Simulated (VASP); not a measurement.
# TaSi2 (P1) in VASP: single point with PBE

Aim: the single point of TaSi2 with PBE.

All numbers are computed with VASP 6.6.1; they aren't measurements. Logs are shortened: lines on timing, memory, paths and dates and some standing lists are left out, and cuts for length are marked.

**1. The cell of the first run**

The typed cell holds 9 atoms: a = 5.045 Å, b = 5.858 Å, c = 5.046 Å, α = 88.57°, β = 76.95°, γ = 91.28°.

**2. Single point, PBE**

POSCAR reads:

```
TaSi2
1.0
    5.0095200000     -0.0757840000      0.5925180000
   -0.0496700000      5.8579580000      0.0521830000
    0.5556130000      0.0863510000      5.0144090000
Ta Si
3 6
Direct
    0.8595044283      0.3116563361      0.5287152802
    0.9809038323      0.0123017762      0.0120546337
    0.3765440248      0.0121068500      0.4081036970
    0.6300471135      0.3397228212      0.0727265430
    0.3263107549      0.5707239296      0.3717829372
    0.5003592708      0.9397636903      0.8888279961
    0.8684858961      0.8235486750      0.5203915790
    0.0156390366      0.5706172723      0.0611286162
    0.3153164081      0.3398608536      0.7579501976
```

INCAR.step1 reads:

```
SYSTEM = TaSi2
  PREC = Accurate
  ENCUT = 520
  EDIFF = 1E-6
  ISMEAR = 0
  SIGMA = 0.1
  LREAL = .FALSE.
  LASPH = .TRUE.
  NELM = 60
  ALGO = Fast
  ISIF = 2
  LWAVE = .FALSE.
  LCHARG = .TRUE.
  LMAXMIX = 4
  GGA = PE
  NBANDS = 38
```

KPOINTS.step1 reads:

```
Automatic mesh
0
G
  7 6 7
  0 0 0
```

INCAR.step2 reads:

```
SYSTEM = TaSi2
  PREC = Accurate
  ENCUT = 520
  EDIFF = 1E-6
  ISMEAR = -5
  SIGMA = 0.1
  LREAL = .FALSE.
  LASPH = .TRUE.
  NELM = 60
  ALGO = Fast
  ISIF = 2
  LWAVE = .FALSE.
  LCHARG = .FALSE.
  LMAXMIX = 4
  GGA = PE
  LORBIT = 10
  NBANDS = 38
  NEDOS = 1001
  ICHARG = 11
```

KPOINTS.step2 reads:

```
Automatic mesh
0
G
  11 9 11
  0 0 0
```

Potentials or basis: VASP PAW PBE potentials, release 64 (Ta_pv, Si).

Launch:

```sh
$ cat potpaw_PBE.64/Ta_pv/POTCAR potpaw_PBE.64/Si/POTCAR > POTCAR
$ cp INCAR.step1 INCAR
$ cp KPOINTS.step1 KPOINTS
$ mpirun -np 1 vasp_std > vasp.out
$ cp INCAR.step2 INCAR
$ cp KPOINTS.step2 KPOINTS
$ mpirun -np 1 vasp_std > vasp.out
```

OUTCAR:

```text
SYSTEM = TaSi2
   PREC = Accurate
   ENCUT = 520
   EDIFF = 1E-6
   ISMEAR = -5
   LREAL = .FALSE.
   LASPH = .TRUE.
   NELM = 60
   ISIF = 2
   GGA = PE
   LORBIT = 10
   ICHARG = 11

 ion  position               nearest neighbor table
   1  0.860  0.312  0.529-   5 2.72   8 2.72   4 2.74   9 2.74   9 2.80   4 2.80   7 2.86   7 3.00
                             6 3.08   3 3.13   2 3.13   2 3.15   3 3.15   8 3.35   5 3.35
   2  0.981  0.012  0.012-   6 2.60   8 2.61   4 2.62   9 2.63   6 2.66   7 2.70   7 2.91   3 3.13
                             1 3.13   1 3.15   3 3.24   3 3.25   8 3.29
   3  0.377  0.012  0.408-   6 2.60   5 2.61   9 2.62   4 2.63   6 2.66   7 2.70   7 2.90   2 3.13
                             1 3.13   1 3.15   2 3.24   2 3.25   5 3.29
   4  0.630  0.340  0.073-   8 2.33   5 2.37   9 2.49   2 2.62   3 2.63   6 2.66   1 2.74   1 2.80

   5  0.326  0.571  0.372-   9 2.33   4 2.37   8 2.45   3 2.61   1 2.72   7 2.74   3 3.29   1 3.35

   6  0.500  0.940  0.889-   7 2.44   2 2.60   3 2.60   2 2.66   4 2.66   3 2.66   9 2.66   1 3.08

   7  0.868  0.824  0.520-   6 2.44   2 2.70   3 2.70   5 2.74   8 2.75   1 2.86   3 2.90   2 2.91
                             1 3.00
   8  0.016  0.571  0.061-   4 2.33   9 2.37   5 2.45   2 2.61   1 2.72   7 2.75   2 3.29   1 3.35

   9  0.315  0.340  0.758-   5 2.33   8 2.37   4 2.49   3 2.62   2 2.63   6 2.66   1 2.74   1 2.80

  LATTYP: Found a triclinic cell.
 ALAT       =     6.2782716841
 B/A-ratio  =     0.8035664621
 C/A-ratio  =     0.9331232033
 COS(alpha) =     0.0223930869
 COS(beta)  =     0.0381111744
 COS(gamma) =     0.6220942798

  Lattice vectors:

 A1 = (   4.4539070000,  -0.1621350000,  -4.4218910000)
 A2 = (   5.0095200000,  -0.0757840000,   0.5925180000)
 A3 = (   0.0496700000,  -5.8579580000,  -0.0521830000)

Analysis of symmetry for initial positions (statically):
=====================================================================
 Subroutine PRICEL returns:
 Original cell was already a primitive cell.

 Routine SETGRP: Setting up the symmetry group for a
 triclinic supercell.

 Subroutine GETGRP returns: Found  1 space group operations
 (whereof  1 operations were pure point group operations)
 out of a pool of  2 trial point group operations.

The static configuration has the point symmetry C_1 .

Analysis of symmetry for dynamics (positions and initial velocities):
=====================================================================
 Subroutine PRICEL returns:
 Original cell was already a primitive cell.

 Routine SETGRP: Setting up the symmetry group for a
 triclinic supercell.

 Subroutine GETGRP returns: Found  1 space group operations
 (whereof  1 operations were pure point group operations)
 out of a pool of  2 trial point group operations.

The dynamic configuration has the point symmetry C_1 .

 Subroutine INISYM returns: Found  1 space group operations
 (whereof  1 operations are pure point group operations),
 and found     1 'primitive' translations

----------------------------------------------------------------------------------------

                                     Primitive cell

  volume of cell :     145.1759

  direct lattice vectors                    reciprocal lattice vectors
     5.009520000 -0.075784000  0.592518000     0.202304124  0.001915326 -0.022448945
    -0.049670000  5.857958000  0.052183000     0.002970027  0.170762260 -0.003269713
     0.555613000  0.086351000  5.014409000    -0.023935786 -0.002003377  0.202111959

  length of vectors
     5.045008565  5.858400985  5.045835899     0.203554863  0.170819382  0.203534222

  position of ions in fractional coordinates (direct lattice)
     0.859504428  0.311656336  0.528715280
     0.980903832  0.012301776  0.012054634
     0.376544025  0.012106850  0.408103697
     0.630047113  0.339722821  0.072726543
     0.326310755  0.570723930  0.371782937
     0.500359271  0.939763690  0.888827996
     0.868485896  0.823548675  0.520391579
     0.015639037  0.570617272  0.061128616
     0.315316408  0.339860854  0.757950198

  ion indices of the primitive-cell ions
   primitive index   ion index
                 1           1
                 2           2
                 3           3
                 4           4
                 5           5
                 6           6
                 7           7
                 8           8
                 9           9

----------------------------------------------------------------------------------------

 KPOINTS: Automatic mesh

Automatic generation of k-mesh.
 Grid dimensions read from file:
 generate k-points for:   11    9   11

 Generating k-lattice:

  Cartesian coordinates                     Fractional coordinates (reciprocal lattice)
     0.018391284  0.000174121 -0.002040813     0.090909091 -0.000000000  0.000000000
     0.000330003  0.018973584 -0.000363301    -0.000000000  0.111111111  0.000000000
    -0.002175981 -0.000182125  0.018373814     0.000000000  0.000000000  0.090909091

  Length of vectors
     0.018504988  0.018979931  0.018503111

  Shift w.r.t. Gamma in fractional coordinates (k-lattice)
     0.000000000  0.000000000  0.000000000

 TETIRR: Found   3264 inequivalent tetrahedra from     6534

 Subroutine IBZKPT returns following result:
 ===========================================

 Found    545 irreducible k-points:

 Following reciprocal coordinates:
            Coordinates               Weight
  0.000000  0.000000  0.000000      1.000000
  0.090909 -0.000000 -0.000000      2.000000
  0.181818 -0.000000  0.000000      2.000000
  0.272727 -0.000000  0.000000      2.000000
  0.363636 -0.000000 -0.000000      2.000000
  0.454545 -0.000000  0.000000      2.000000
[... 16 lines left out ...]
  0.454545  0.222222  0.000000      2.000000
 -0.454545  0.222222  0.000000      2.000000
 [... further k-points ...]
   k-points           NKPTS =    545   k-points in BZ     NKDIM =    545   number of bands    NBANDS=     38
   number of dos      NEDOS =   1001   number of ions     NIONS =      9
   total plane-waves  NPLWV =  76800
   dimension x,y,z NGX =    40 NGY =   48 NGZ =   40
   dimension x,y,z NGXF=    80 NGYF=   96 NGZF=   80
   ions per type =               3   6
   NGX,Y,Z   is equivalent  to a cutoff of  13.18, 13.62, 13.18 a.u.
   NGXF,Y,Z  is equivalent  to a cutoff of  26.36, 27.24, 26.36 a.u.
 SYSTEM =  TaSi2
   PREC   = accura    normal or accurate (medium, high low for compatibility)
   ISTART =      0    job   : 0-new  1-cont  2-samecut
   ICHARG =     11    charge: 1-file 2-atom 10-const
   ISPIN  =      1    spin polarized calculation?
   LNONCOLLINEAR =      F non collinear calculations
   LSORBIT =      F    spin-orbit coupling
   LASPH  =      T    aspherical Exc in radial PAW
   ENCUT  =  520.0 eV  38.22 Ry    6.18 a.u.   9.38 10.89  9.38*2*pi/ulx,y,z
   NELM   =     60;   NELMIN=  2; NELMDL=  0     # of ELM steps
   EDIFF  = 0.1E-05   stopping-criterion for ELM
   LREAL  =      F    real-space projection
   EDIFFG = 0.1E-04   stopping-criterion for IOM
   NSW    =      0    number of steps for IOM
   IBRION =     -1    ionic relax: 0-MD 1-quasi-New 2-CG
   NFREE  =      0    steps in history (QN), initial steepest desc. (CG)
   ISIF   =      2    stress and relaxation
   ISYM   =      2    0-nonsym 1-usesym 2-fastsym
   POTIM  = 0.5000    time-step for ionic-motion
   TEBEG  =    0.0;   TEEND  =   0.0 temperature during run
   PSTRESS=    0.0 pullay stress
   NELECT =      57.0000    total number of electrons
   NUPDOWN=      -1.0000    fix difference up-down
   EMIN   =  10.00;   EMAX   =-10.00  energy-range for DOS
   EFERMI =   0.00;   METHOD = LEGACY
   ISMEAR =    -5;   SIGMA  =   0.10  broadening in eV -4-tet -1-fermi 0-gaus
   EFERMI_NEDOS =   21; number of points for ismear=-14 and -15
   IALGO  =     68    algorithm
   IMIX   =      4    mixing-type and parameters
     AMIX     =   0.40;   BMIX     =  1.00
     AMIX_MAG =   1.60;   BMIX_MAG =  1.00
  volume/ion in A,a.u.               =      16.13       108.86
  Fermi-wavevector in a.u.,A,eV,Ry     =   1.198767  2.265342 19.552159  1.437043
  Thomas-Fermi vector in A             =   2.334648
   LORBIT       =     10    0 simple, 1 ext, 2 COOP (PROOUT), +10 PAW based schemes
   GGA     = PE    functional components
   LHFCALC =     F    Hartree Fock is set to
   AEXX    =    0.0000 exact exchange contribution
   IVDW    =     0    specifies the selected vdW correction
   LEPSILON=     F    determine dielectric tensor
   LRPA    =     F    only Hartree local field effects (RPA)
 non-spin polarized calculation
 RMM-DIIS sequential band-by-band and
 Fermi weights with tetrahedron method with Bloechl corrections
  energy-cutoff  :      520.00
  volume of cell :      145.18
 maximum number of plane-waves:      3933
 NGX is ok and might be reduce to    40

 number of electron      57.0000001 magnetization

 Free energy of the ion-electron system (eV)
  ---------------------------------------------------
  ext. energy  EPLUGINS =         0.00000000
  ---------------------------------------------------
  free energy    TOTEN  =       -68.50101945 eV

  energy without entropy =      -68.50101945  energy(sigma->0) =      -68.50101945

 E-fermi :   7.8702     XC(G=0): -11.4990

 val. band max:        7.9019664627   @ k =   0.1818   0.4444   0.3636
 cond. band min:       7.7692998920   @ k =  -0.1818   0.2222   0.1818
 fundamental gap:     -0.1326665707
 Fermi energy:         7.8701721429

 k-point     1 :       0.0000    0.0000    0.0000
  band No.  band energies     occupation
      1     -26.7845      2.00000
      2     -26.7528      2.00000
      3     -26.7055      2.00000
      4     -26.5061      2.00000
      5     -26.4435      2.00000
      6     -26.3859      2.00000
[... 30 lines left out ...]
     37      10.6567      0.00000
     38      11.4827      0.00000
[... 941 lines left out ...]
     37      11.1226      0.00000
     38      11.4452      0.00000

 [... further k-points ...]
[... 5 lines left out ...]
  --------------------------------------------------------------------------------------
  -------------------------------------------------------------------------------------
  Total       -0.1158021      1.2694722     -0.1549417      0.0775111     -0.1434963      0.1864151
  in kB       -1.2780045     14.0100318     -1.7099535      0.8554212     -1.5836404      2.0572976
  external PRESSURE =       3.6740246 kB  Pullay stress =       0.0000000 kB

 VOLUME and BASIS-vectors are now :
 -----------------------------------------------------------------------------
  energy-cutoff  :      520.00
  volume of cell :      145.18
      direct lattice vectors                 reciprocal lattice vectors
     5.009520000 -0.075784000  0.592518000     0.202304124  0.001915326 -0.022448945
    -0.049670000  5.857958000  0.052183000     0.002970027  0.170762260 -0.003269713
     0.555613000  0.086351000  5.014409000    -0.023935786 -0.002003377  0.202111959

 POSITION                                       TOTAL-FORCE (eV/Angst)
 -----------------------------------------------------------------------------------
      4.58399      1.80619      3.17673        -0.153432      0.047219      0.147204
      4.91994     -0.00123      0.64229        -0.007458      0.001746     -0.103158
      2.11245      0.07763      2.27014         0.103270      0.003890      0.002744
      3.17977      1.94861      0.75572         0.102618     -0.016102     -0.047497
      1.81288      3.35065      2.08740        -0.067557     -0.024080      0.071192
      2.95373      5.54393      4.80246         0.064964      0.025777     -0.068947
      4.59893      4.80343      3.16702        -0.032061      0.010932      0.031947
      0.08397      3.34675      0.34557        -0.069228     -0.026157      0.072250
      1.98383      2.03244      4.00524         0.058884     -0.023226     -0.105733
 -----------------------------------------------------------------------------------
    total drift:                               -0.000674      0.001534      0.000648

  FREE ENERGIE OF THE ION-ELECTRON SYSTEM (eV)
  ---------------------------------------------------
  free  energy   TOTEN  =       -68.5010194473 eV

  energy  without entropy=      -68.5010194473  energy(sigma->0) =      -68.50101945

 total charge

# of ion       s       p       d       tot
------------------------------------------
    1        0.293   6.146   2.325   8.764
    2        0.305   6.175   2.411   8.891
    3        0.305   6.175   2.410   8.890
    4        0.756   0.958   0.000   1.714
    5        0.796   0.849   0.000   1.645
    6        0.780   0.864   0.000   1.645
    7        0.753   0.843   0.000   1.596
    8        0.796   0.849   0.000   1.645
    9        0.756   0.958   0.000   1.714
--------------------------------------------------
tot          5.542  23.816   7.146  36.504
```

Run time: 37 min. Hardware: 1 thread of Oxide Virtual Turin-like, shared host; peak memory 1.9 GiB.

Results:

* Valence electrons inside the program's atomic spheres: Ta 8.76, 8.89 (each value once); Si 1.71, 1.65, 1.60 (each value once)

Levels at points of the mesh, in eV from the Fermi level:
```
           k point  band 25  band 26  band 27  band 28  band 29  band 30  band 31  band 32
(0.00, 0.00, 0.00)    -1.28    -1.27    -1.02    -0.81    -0.57    -0.14     1.09     1.14
```

Caveat: spin-orbit coupling is left out, which moves the levels of the heavy elements; an odd number of electrons without spin polarisation forces a metal; a magnetic or distorted state may lie lower.
